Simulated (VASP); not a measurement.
Sn: single point with PBE

The system is Sn.

```
Sn
1.0
    -2.96432    2.96432    1.69716
     2.96432   -2.96432    1.69716
     2.96432    2.96432   -1.69716
Sn
2
Direct
  0.75000 0.25000 0.50000
  0.00000 0.00000 0.00000
```

This cell differs from its parent crystal: strain +0.000 along x and y, +0.050 along z.

- Program: VASP 6.6.1
- Task: single point
- Functional: PBE
- Potentials or basis: VASP PAW PBE potentials, release 64 (Sn_d)
- Cutoff: 520 eV
- k mesh: 22 × 22 × 22
- Occupations: gaussian, width 0.15 eV
- Spin: no spin polarisation
- Dipole correction: no
- Further INCAR settings: ALGO = Fast; EDIFF = 1e-06; NBANDS = 21

- Pressure: -1.9 GPa
- Band gap on the k mesh: zero (bands 14 and 15 overlap by 4.18 eV)

Stress tensor (GPa, compression positive):
```
-1.21  0.00  0.00
 0.00 -1.21  0.00
 0.00  0.00 -3.25
```

Levels at points of the mesh, in eV from the Fermi level:
```csv
k point,band 10,band 11,band 12,band 13,band 14,band 15,band 16,band 17,band 18,band 19
"(0.00, 0.00, 0.00)",-21.15,-10.47,-3.46,-1.58,-1.58,3.27,5.56,5.64,6.07,6.07
"(0.50, 0.00, 0.00)",-21.21,-7.03,-5.31,-2.25,-1.33,-1.18,2.27,2.69,4.37,7.17
"(0.50, 0.50, 0.00)",-21.26,-8.33,-8.33,0.80,0.80,1.75,1.75,4.95,4.95,8.31
"(0.50, 0.50, 0.50)",-21.33,-7.13,-7.13,-4.26,-4.26,3.92,3.92,9.02,9.02,11.86
```

Wall time 14 min on 1 thread of Intel(R) Xeon(R) Platinum 8559C (Emerald Rapids) (shared host), peak memory 0.85 GiB.

Caveat: the cell differs from its parent crystal (strain +0.000 along x and y, +0.050 along z); spin-orbit coupling is left out, which moves the levels of the heavy elements.
